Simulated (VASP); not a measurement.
A run of VASP 6.6.1:

File INCAR:

```
SYSTEM = Au
ALGO = Normal ; EDIFF = 1E-7
ENCUT = 520 ; GGA = PS
ISIF = 2 ; ISMEAR = 0
LASPH = .TRUE. ; LCHARG = .TRUE.
LELF = .TRUE. ; LREAL = .FALSE.
LVHAR = .TRUE. ; LWAVE = .FALSE.
NBANDS = 18 ; NELM = 100
PREC = Accurate ; SIGMA = 0.15
```

File KPOINTS:

```
k-points
0
G
  18 18 10
  0 0 0
```

Contents of POSCAR:

```
Au
1.0
    2.7549984899      0.0000000000      0.0000000000
   -1.3774992450      2.3858986797      0.0000000000
    0.0000000000      0.0000000000      4.8800000000
Au
2
Direct
    0.3333333333      0.6666666667      0.7500000000
    0.6666666667      0.3333333333      0.2500000000
```

Potentials or basis: VASP PAW PBE potentials, release 64 (Au).

Command:

```console
$ cat potpaw_PBE.64/Au/POTCAR > POTCAR
$ mpirun -np 1 vasp_std > vasp.out
```

Hardware: 1 thread of AMD EPYC 7R13 Processor (Zen 3) (shared host).

Q: How long does it take, and how much memory?

A: Wall time 80 s on 1 thread of AMD EPYC 7R13 Processor (Zen 3), with other jobs on the host, peak memory 0.19 GiB. Counts: scf iterations 12, k points 222.
